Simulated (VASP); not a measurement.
Write the native input for VASP 6.6.1 that does the following.

* Task: single point
* Functional: PBE
* Potentials or basis: VASP PAW PBE potentials, release 64 (Th, Te)
* Cutoff: 500 eV
* k mesh: 6 × 6 × 6
* Occupations: gaussian, width 0.05 eV
* Spin: no spin polarisation
* Dipole correction: no
* Further INCAR settings: ALGO = Normal; EDIFF = 1e-06; NBANDS = 19

The structure of ThTe2 lies in POSCAR:

```
ThTe2
1.0
    0.0000000000      3.7223515300      3.7223515300
    3.7223515300      0.0000000000      3.7223515300
    3.7223515300      3.7223515300      0.0000000000
Th Te
1 2
Direct
    0.0000000000      0.0000000000      0.0000000000
    0.2500000000      0.2500000000      0.2500000000
    0.7500000000      0.7500000000      0.7500000000
```

One way to write it, as run:

INCAR

```
SYSTEM = ThTe2
PREC = Accurate ; ENCUT = 500
EDIFF = 1E-6 ; ISMEAR = 0
SIGMA = 0.05 ; LREAL = .False.
LASPH = .True. ; NELM = 200
ALGO = Normal ; ISIF = 2
LWAVE = .False. ; LCHARG = .False.
GGA = PE ; NBANDS = 19
GGA_COMPAT = .False. ; LMAXMIX = 6
```

KPOINTS

```
regular mesh
0
Gamma
  6 6 6
  0 0 0
```

Potentials or basis: VASP PAW PBE potentials, release 64 (Th, Te).

Run with:

```sh
$ cat potpaw_PBE.64/Th/POTCAR potpaw_PBE.64/Te/POTCAR > POTCAR
$ mpirun -np 1 vasp_std > vasp.out
```

Results of the run:

- Pressure: 2.5 GPa
- Band gap on the k mesh: 0.79 eV

Caveat: spin-orbit coupling is left out, which moves the levels of the heavy elements.

It took 24 s on 1 thread of Intel(R) Xeon(R) 6975P-C (Granite Rapids), on a shared host, peak memory 0.25 GiB.
